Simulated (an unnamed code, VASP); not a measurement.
One calculation of Cs3Cu, two programs

```
CELL_PARAMETERS angstrom
-2.55931 2.55931 5.71690
2.55931 -2.55931 5.71690
2.55931 2.55931 -5.71690
ATOMIC_POSITIONS crystal
Cs 0.50000 0.50000 0.00000
Cs 0.25000 0.75000 0.50000
Cs 0.75000 0.25000 0.50000
Cu 0.00000 0.00000 0.00000
```

Alike in both runs: task relaxation of cell and atoms; functional PBE; k mesh 6 × 6 × 6; occupations gaussian, width 0.1 eV; no spin polarisation.

```csv
,VASP,unnamed code
version,VASP 6.6.1,unnamed code
potentials or method,"VASP PAW PBE potentials, release 64 (Cs_sv, Cu)","scalar-relativistic, plane waves, PAW"
plane-wave cutoff (eV),600,420
valence electrons in the cell,38,46
```

The unnamed code gave:

| Quantity | Value |
| --- | --- |
| gap on the k mesh at the Fermi level, each at its own relaxed structure (eV) | none |
| relaxed volume (Å³/atom) | 65.83 |
| relaxed length of the cell vector where the two differ most in proportion (Å) | 7.895 |

Task: Which values does VASP return?

Result: gap on the k mesh at the Fermi level, each at its own relaxed structure (eV): none; relaxed volume (Å³/atom): 66.20; relaxed length of the cell vector where the two differ most in proportion (Å): 7.861.

A gap of «none» marks a metal or a gap that the smearing closes. VASP's potentials hold 38 valence electrons a cell and the unnamed code's 46, so a difference there can come from the potentials and not from the codes.

Neither program's run includes spin-orbit coupling. Noted on VASP's run: the volume moved by over 15 %.

Time and hardware:

- unnamed code: 135 s of wall time on 1 thread of an Arm Neoverse V1, started by `dft run input.yaml --threads 1 --pin off --max-ram 2560MiB --backend cpu --events-out ev --progress --plain --runs-dir out`.

Each run was timed once on a shared host, so it is rough. The unnamed code's time covers its whole relaxation, of 9 steps. The unnamed code was a development build. These times show the scale of the cost.
